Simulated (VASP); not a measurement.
# BiTe (R-3m) in VASP: notebook

The runs below take BiTe through single point, with r2SCAN.

All numbers are computed with VASP 6.6.1; they aren't measurements. Logs are shortened: lines on timing, memory, paths and dates and some standing lists are left out, and cuts for length are marked.

### 1 The cell of the first run

Symmetry: R-3m, No. 166, trigonal system. Conventional cell: a = 4.724 Å, b = 4.724 Å, c = 9.952 Å, α = 90.00°, β = 90.00°, γ = 120.00°. Bi (site symmetry -3m) has 6 Te at 3.19 Å and 6 Bi at 4.29 Å within 4.3 Å. Te (site symmetry -3m) has 6 Bi at 3.19 Å and 6 Te at 4.29 Å within 4.3 Å.

### 2 Single point, r2SCAN (strain -0.025 along x and y, +0.000 along z)

The input, POSCAR:

```
BiTe
1.0
    2.3621400785      1.3637822102      3.3172919545
   -2.3621400785      1.3637822102      3.3172919545
    0.0000000000     -2.7275644204      3.3172919545
Bi Te
1 1
Direct
    0.5000000000      0.5000000000      0.5000000000
    0.0000000000      0.0000000000      0.0000000000
```

The input, INCAR.step1:

```
SYSTEM = BiTe
  PREC = Accurate
  ENCUT = 520
  ISMEAR = 0
  SIGMA = 0.15
  LREAL = .FALSE.
  LASPH = .TRUE.
  NELM = 100
  NBANDS = 18
  GGA = PE
  ALGO = Normal
  EDIFF = 1E-4
  LWAVE = .TRUE.
  LCHARG = .FALSE.
```

The input, INCAR.step2:

```
SYSTEM = BiTe
  PREC = Accurate
  ENCUT = 520
  EDIFF = 1E-6
  ISMEAR = 0
  SIGMA = 0.15
  LREAL = .FALSE.
  LASPH = .TRUE.
  NELM = 100
  ALGO = Normal
  ISIF = 2
  LWAVE = .FALSE.
  LCHARG = .TRUE.
  METAGGA = R2SCAN
  LMIXTAU = .TRUE.
  LELF = .TRUE.
  LVHAR = .TRUE.
  NBANDS = 18
  ISTART = 1
```

The input, KPOINTS:

```
regular mesh
0
G
  12 12 12
  0 0 0
```

Potentials or basis: VASP PAW PBE potentials, release 64 (Bi_d, Te).

Launch:

```
> cat potpaw_PBE.64/Bi_d/POTCAR potpaw_PBE.64/Te/POTCAR > POTCAR
> cp INCAR.step1 INCAR
> mpirun -np 1 vasp_std > vasp.out
> cp INCAR.step2 INCAR
> mpirun -np 1 vasp_std > vasp.out
```

OUTCAR:

```text
SYSTEM = BiTe
   PREC = Accurate
   ENCUT = 520
   EDIFF = 1E-6
   ISMEAR = 0
   LREAL = .FALSE.
   LASPH = .TRUE.
   NELM = 100
   ISIF = 2
   METAGGA = R2SCAN
   ISTART = 1

 ion  position               nearest neighbor table
   1  0.500  0.500  0.500-   2 3.19   2 3.19   2 3.19   2 3.19   2 3.19   2 3.19
   2  0.000  0.000  0.000-   1 3.19   1 3.19   1 3.19   1 3.19   1 3.19   1 3.19

  LATTYP: Found a trigonal (rhomboedric) cell.
 ALAT       =     4.2946517413
 COS(alpha) =     0.3949581878

  Lattice vectors:

 A1 = (   2.3621400785,   1.3637822102,   3.3172919545)
 A2 = (  -2.3621400785,   1.3637822102,   3.3172919545)
 A3 = (   0.0000000000,  -2.7275644204,   3.3172919545)

Analysis of symmetry for initial positions (statically):
=====================================================================
 Subroutine PRICEL returns:
 Original cell was already a primitive cell.

 Routine SETGRP: Setting up the symmetry group for a
 trigonal (rhombohedral) supercell.

 Subroutine GETGRP returns: Found 12 space group operations
 (whereof 12 operations were pure point group operations)
 out of a pool of 12 trial point group operations.

The static configuration has the point symmetry D_3d.

Analysis of symmetry for dynamics (positions and initial velocities):
=====================================================================
 Subroutine PRICEL returns:
 Original cell was already a primitive cell.

 Routine SETGRP: Setting up the symmetry group for a
 trigonal (rhombohedral) supercell.

 Subroutine GETGRP returns: Found 12 space group operations
 (whereof 12 operations were pure point group operations)
 out of a pool of 12 trial point group operations.

The dynamic configuration has the point symmetry D_3d.

 Subroutine INISYM returns: Found 12 space group operations
 (whereof 12 operations are pure point group operations),
 and found     1 'primitive' translations

----------------------------------------------------------------------------------------

                                     Primitive cell

  volume of cell :      64.1188

  direct lattice vectors                    reciprocal lattice vectors
     2.362140078  1.363782210  3.317291954     0.211672459  0.122209151  0.100483568
    -2.362140078  1.363782210  3.317291954    -0.211672459  0.122209151  0.100483568
     0.000000000 -2.727564420  3.317291954     0.000000000 -0.244418303  0.100483568

  length of vectors
[... 81 lines left out ...]
   NELM   =    100;   NELMIN=  2; NELMDL=  0     # of ELM steps
   EDIFF  = 0.1E-05   stopping-criterion for ELM
   LREAL  =      F    real-space projection
   EDIFFG = 0.1E-04   stopping-criterion for IOM
   NSW    =      0    number of steps for IOM
   IBRION =     -1    ionic relax: 0-MD 1-quasi-New 2-CG
   NFREE  =      0    steps in history (QN), initial steepest desc. (CG)
   ISIF   =      2    stress and relaxation
   ISYM   =      2    0-nonsym 1-usesym 2-fastsym
   POTIM  = 0.5000    time-step for ionic-motion
   TEBEG  =    0.0;   TEEND  =   0.0 temperature during run
   PSTRESS=    0.0 pullay stress
   NELECT =      21.0000    total number of electrons
   NUPDOWN=      -1.0000    fix difference up-down
   EMIN   =  10.00;   EMAX   =-10.00  energy-range for DOS
   EFERMI =   0.00;   METHOD = LEGACY
   ISMEAR =     0;   SIGMA  =   0.15  broadening in eV -4-tet -1-fermi 0-gaus
   EFERMI_NEDOS =   21; number of points for ismear=-14 and -15
   IALGO  =     38    algorithm
   IMIX   =      4    mixing-type and parameters
     AMIX     =   0.40;   BMIX     =  1.00
     AMIX_MAG =   1.60;   BMIX_MAG =  1.00
  volume/ion in A,a.u.               =      32.06       216.35
  Fermi-wavevector in a.u.,A,eV,Ry     =   1.128460  2.132480 17.325949  1.273421
  Thomas-Fermi vector in A             =   2.265150
   LORBIT       =      0    0 simple, 1 ext, 2 COOP (PROOUT), +10 PAW based schemes
   METAGGA = R2SCAN    functional components
   LHFCALC =     F    Hartree Fock is set to
   AEXX    =    0.0000 exact exchange contribution
   IVDW    =     0    specifies the selected vdW correction
   LEPSILON=     F    determine dielectric tensor
   LRPA    =     F    only Hartree local field effects (RPA)
 non-spin polarized calculation
 Gauss-broadening in eV      SIGMA  =   0.15
  energy-cutoff  :      520.00
  volume of cell :       64.12
 maximum number of plane-waves:      1758
   NGX = 15   NGY = 15   NGZ = 15

 number of electron      21.0000004 magnetization

 Free energy of the ion-electron system (eV)
  ---------------------------------------------------
  ext. energy  EPLUGINS =         0.00000000
  ---------------------------------------------------
  free energy    TOTEN  =       -84.02407747 eV

  energy without entropy =      -84.00911244  energy(sigma->0) =      -84.01659495

 E-fermi :   7.2916     XC(G=0): -10.2783

 val. band max:        7.2862011568   @ k =  -0.1667   0.5000   0.1667
 cond. band min:       7.2926072392   @ k =   0.5000   0.3333   0.1667
 fundamental gap:      0.0064060823
 Fermi energy:         7.2915604064

 k-point     1 :       0.0000    0.0000    0.0000
  band No.  band energies     occupation
      1     -16.7374      2.00000
      2     -16.7374      2.00000
      3     -16.7228      2.00000
      4     -16.7228      2.00000
      5     -16.7020      2.00000
      6      -7.2459      2.00000
[... 481 lines left out ...]
      5     -16.6967      2.00000
      6      -5.0633      2.00000
[... 10 lines left out ...]
     17      17.0442      0.00000
     18      17.6193      0.00000

 [... further k-points ...]

------------------------ aborting loop because EDIFF is reached ----------------------------------------

  FORCE on cell =-STRESS in cart. coord.  units (eV):
  Direction    XX          YY          ZZ          XY          YZ          ZX
  --------------------------------------------------------------------------------------
  -------------------------------------------------------------------------------------
  Total        1.0312738      1.0312738      0.6418477      0.0000000     -0.0000000      0.0000000
  in kB       25.7690826     25.7690826     16.0382480      0.0000000     -0.0000000      0.0000000
  external PRESSURE =      22.5254711 kB  Pullay stress =       0.0000000 kB

 VOLUME and BASIS-vectors are now :
 -----------------------------------------------------------------------------
  energy-cutoff  :      520.00
  volume of cell :       64.12
      direct lattice vectors                 reciprocal lattice vectors
     2.362140078  1.363782210  3.317291954     0.211672459  0.122209151  0.100483568
    -2.362140078  1.363782210  3.317291954    -0.211672459  0.122209151  0.100483568
     0.000000000 -2.727564420  3.317291954     0.000000000 -0.244418303  0.100483568

 POSITION                                       TOTAL-FORCE (eV/Angst)
 -----------------------------------------------------------------------------------
      0.00000      0.00000      4.97594         0.000000     -0.000000      0.000000
      0.00000      0.00000      0.00000        -0.000000      0.000000     -0.000000
 -----------------------------------------------------------------------------------
    total drift:                               -0.000000      0.000000     -0.000000

  FREE ENERGIE OF THE ION-ELECTRON SYSTEM (eV)
  ---------------------------------------------------
  free  energy   TOTEN  =       -84.0240774658 eV

  energy  without entropy=      -84.0091124433  energy(sigma->0) =      -84.01659495
```

OSZICAR.step1:

```text
N       E                     dE             d eps       ncg     rms          rms(c)
DAV:   1     0.158918950331E+03    0.15892E+03   -0.10002E+04  6808   0.114E+03
DAV:   2     0.506427452959E+01   -0.15385E+03   -0.14968E+03  7248   0.310E+02
DAV:   3    -0.684053209121E+01   -0.11905E+02   -0.11776E+02  8346   0.889E+01
DAV:   4    -0.717065978228E+01   -0.33013E+00   -0.32937E+00  8532   0.158E+01
DAV:   5    -0.718295251980E+01   -0.12293E-01   -0.12292E-01  9324   0.286E+00    0.650E+00
DAV:   6    -0.715223117579E+01    0.30721E-01   -0.98938E-02  9784   0.196E+00    0.403E+00
DAV:   7    -0.715588414575E+01   -0.36530E-02   -0.31710E-02  8182   0.917E-01    0.534E-01
DAV:   8    -0.715545818511E+01    0.42596E-03   -0.54202E-03  8520   0.498E-01    0.148E-01
DAV:   9    -0.715558471179E+01   -0.12653E-03   -0.46560E-04  7814   0.132E-01    0.414E-02
DAV:  10    -0.715558508358E+01   -0.37179E-06   -0.13692E-05  3996   0.264E-02
   1 F= -.71555851E+01 E0= -.71478902E+01  d E =-.153897E-01
```

Run time: 12 min. Hardware: 1 thread of Oxide Virtual Turin-like, shared host; peak memory 0.32 GiB.

Results:

* Free energy: -84.0241 eV
* Pressure: 2.3 GPa
* Band gap on the k mesh: zero (an odd number of electrons rules out a gap without spin polarisation)

Stress tensor (GPa, compression positive):
```
2.58 0.00 0.00
0.00 2.58 0.00
0.00 0.00 1.60
```

Levels at points of the mesh, in eV from the Fermi level:
| k point | band 8 | band 9 | band 10 | band 11 | band 12 | band 13 |
| --- | --- | --- | --- | --- | --- | --- |
| (0.00, 0.00, 0.00) | -3.35 | -3.35 | -2.08 | 2.01 | 2.67 | 2.67 |
| (0.50, 0.00, 0.00) | -2.22 | -2.06 | -1.20 | -0.95 | -0.79 | 0.19 |
| (0.50, 0.50, 0.00) | -6.32 | -5.03 | -3.95 | 2.45 | 3.50 | 4.04 |
| (0.50, 0.50, 0.50) | -2.68 | -2.68 | -2.32 | -1.52 | -1.41 | -1.41 |

Caveat: the cell differs from its parent crystal (strain -0.025 along x and y, +0.000 along z); the PAW data sets were made with another functional, which shifts forces and pressure a little; spin-orbit coupling is left out, which moves the levels of the heavy elements; an odd number of electrons without spin polarisation forces a metal; a magnetic or distorted state may lie lower.

### 3 Single point, r2SCAN (strain +0.000 along x and y, -0.025 along z)

The input, POSCAR:

```
BiTe
1.0
    2.4227077728      1.3987509848      3.2343596556
   -2.4227077728      1.3987509848      3.2343596556
    0.0000000000     -2.7975019696      3.2343596556
Bi Te
1 1
Direct
    0.5000000000      0.5000000000      0.5000000000
    0.0000000000      0.0000000000      0.0000000000
```

The input, INCAR.step1:

```
PREC = Accurate
ENCUT = 520
ISMEAR = 0
SIGMA = 0.15
LREAL = F
LASPH = T
NELM = 100
NBANDS = 18
GGA = PE
ALGO = Normal
EDIFF = 1E-4
LWAVE = T
LCHARG = F
```

The input, INCAR.step2:

```
PREC = Accurate
ENCUT = 520
EDIFF = 1E-6
ISMEAR = 0
SIGMA = 0.15
LREAL = F
LASPH = T
NELM = 100
ALGO = Normal
ISIF = 2
LWAVE = F
LCHARG = F
METAGGA = R2SCAN
LMIXTAU = T
NBANDS = 18
ISTART = 1
```

The input, KPOINTS:

```
Automatic mesh
0
Gamma
  12 12 12
```

Potentials or basis: VASP PAW PBE potentials, release 64 (Bi_d, Te).

Launch:

```
> cat potpaw_PBE.64/Bi_d/POTCAR potpaw_PBE.64/Te/POTCAR > POTCAR
> cp INCAR.step1 INCAR
> mpirun -np 1 vasp_std > vasp.out
> cp INCAR.step2 INCAR
> mpirun -np 1 vasp_std > vasp.out
```

It took 12 min on 1 thread of Oxide Virtual Turin-like, shared host; peak memory 0.32 GiB.

The run converged. Its results:

```
Free energy            : -84.0411 eV
Pressure               : 0.2 GPa
Band gap on the k mesh : zero (an odd number of electrons rules out a gap without spin polarisation)
```

Stress tensor (GPa, compression positive):
```
0.06 0.00 0.00
0.00 0.06 0.00
0.00 0.00 0.56
```

Levels at points of the mesh, in eV from the Fermi level:
```csv
k point,band 6,band 7,band 8,band 9,band 10,band 11,band 12,band 13,band 14,band 15
"(0.00, 0.00, 0.00)",-14.26,-8.42,-3.28,-3.28,-1.76,1.94,2.80,2.80,4.30,4.30
"(0.50, 0.00, 0.00)",-12.18,-11.93,-2.06,-1.98,-1.00,-0.94,-0.66,0.51,7.00,7.16
"(0.50, 0.50, 0.00)",-12.26,-10.34,-6.04,-4.95,-3.52,2.71,3.18,3.88,4.89,8.48
"(0.50, 0.50, 0.50)",-11.74,-11.40,-2.67,-2.67,-2.44,-1.66,-1.46,-1.46,8.80,9.26
```

Caveat: the cell differs from its parent crystal (strain +0.000 along x and y, -0.025 along z); the PAW data sets were made with another functional, which shifts forces and pressure a little; spin-orbit coupling is left out, which moves the levels of the heavy elements; an odd number of electrons without spin polarisation forces a metal; a magnetic or distorted state may lie lower.

### 4 Single point, r2SCAN (strain -0.025 along x and y, +0.050 along z)

The input, POSCAR:

```
BiTe
1.0
    2.3621400785      1.3637822102      3.4831565522
   -2.3621400785      1.3637822102      3.4831565522
    0.0000000000     -2.7275644204      3.4831565522
Bi Te
1 1
Direct
    0.5000000000      0.5000000000      0.5000000000
    0.0000000000      0.0000000000      0.0000000000
```

The input, INCAR.step1:

```
SYSTEM = BiTe
ALGO = Normal
EDIFF = 1E-4
ENCUT = 520
GGA = PE
ISMEAR = 0
LASPH = .TRUE.
LCHARG = .FALSE.
LREAL = .FALSE.
LWAVE = .TRUE.
NBANDS = 18
NELM = 100
PREC = Accurate
SIGMA = 0.15
```

The input, INCAR.step2:

```
SYSTEM = BiTe
ALGO = Normal
EDIFF = 1E-6
ENCUT = 520
ISIF = 2
ISMEAR = 0
ISTART = 1
LASPH = .TRUE.
LCHARG = .FALSE.
LMIXTAU = .TRUE.
LREAL = .FALSE.
LWAVE = .FALSE.
METAGGA = R2SCAN
NBANDS = 18
NELM = 100
PREC = Accurate
SIGMA = 0.15
```

The input, KPOINTS:

```
k-points
0
G
  12 12 12
  0 0 0
```

Launch:

```
> cat potpaw_PBE.64/Bi_d/POTCAR potpaw_PBE.64/Te/POTCAR > POTCAR
> cp INCAR.step1 INCAR
> mpirun -np 1 vasp_std > vasp.out
> cp INCAR.step2 INCAR
> mpirun -np 1 vasp_std > vasp.out
```

Run time: 18 min. Hardware: 1 thread of Oxide Virtual Turin-like, shared host; peak memory 0.35 GiB.

The run converged. Its results:

- Free energy: -84.0377 eV
- Pressure: -0.1 GPa
- Band gap on the k mesh: zero (an odd number of electrons rules out a gap without spin polarisation)

Stress tensor (GPa, compression positive):
```
-0.02  0.00  0.00
 0.00 -0.02  0.00
 0.00  0.00 -0.24
```

Levels at points of the mesh, in eV from the Fermi level:
| k point | band 7 | band 8 | band 9 | band 10 | band 11 | band 12 | band 13 | band 14 |
| --- | --- | --- | --- | --- | --- | --- | --- | --- |
| (0.00, 0.00, 0.00) | -8.38 | -3.10 | -3.10 | -2.24 | 1.99 | 2.42 | 2.42 | 4.60 |
| (0.50, 0.00, 0.00) | -11.83 | -2.15 | -2.00 | -1.41 | -0.84 | -0.73 | -0.12 | 7.46 |
| (0.50, 0.50, 0.00) | -10.35 | -6.00 | -4.65 | -3.96 | 2.53 | 3.49 | 3.84 | 5.09 |
| (0.50, 0.50, 0.50) | -11.57 | -2.43 | -2.43 | -2.09 | -1.23 | -1.12 | -1.12 | 8.19 |

Caveat: the cell differs from its parent crystal (strain -0.025 along x and y, +0.050 along z); the PAW data sets were made with another functional, which shifts forces and pressure a little; spin-orbit coupling is left out, which moves the levels of the heavy elements; an odd number of electrons without spin polarisation forces a metal; a magnetic or distorted state may lie lower.

### 5 Summary

```tsv
cell	gap on the mesh (eV)	pressure (GPa)
a = 4.295 Å, angles 66.7°, 2 atoms	none	2.3
a = 4.276 Å, angles 69.0°, 2 atoms	none	0.2
a = 4.424 Å, angles 64.5°, 2 atoms	none	-0.1
```

Alike in all rows: task single point; level r2SCAN; potentials or basis VASP PAW PBE potentials, release 64 (Bi_d, Te); no spin polarisation; k mesh 12 × 12 × 12; cutoff (eV) 520; smearing gaussian 0.15 eV.

Caveats: the PAW data sets were made with another functional, which shifts forces and pressure a little; spin-orbit coupling is left out, which moves the levels of the heavy elements; an odd number of electrons without spin polarisation forces a metal; a magnetic or distorted state may lie lower.

Absolute energies hang on the potentials; compare differences alone.

The gap in the log of VASP goes by the Fermi energy; the results here count the filled bands.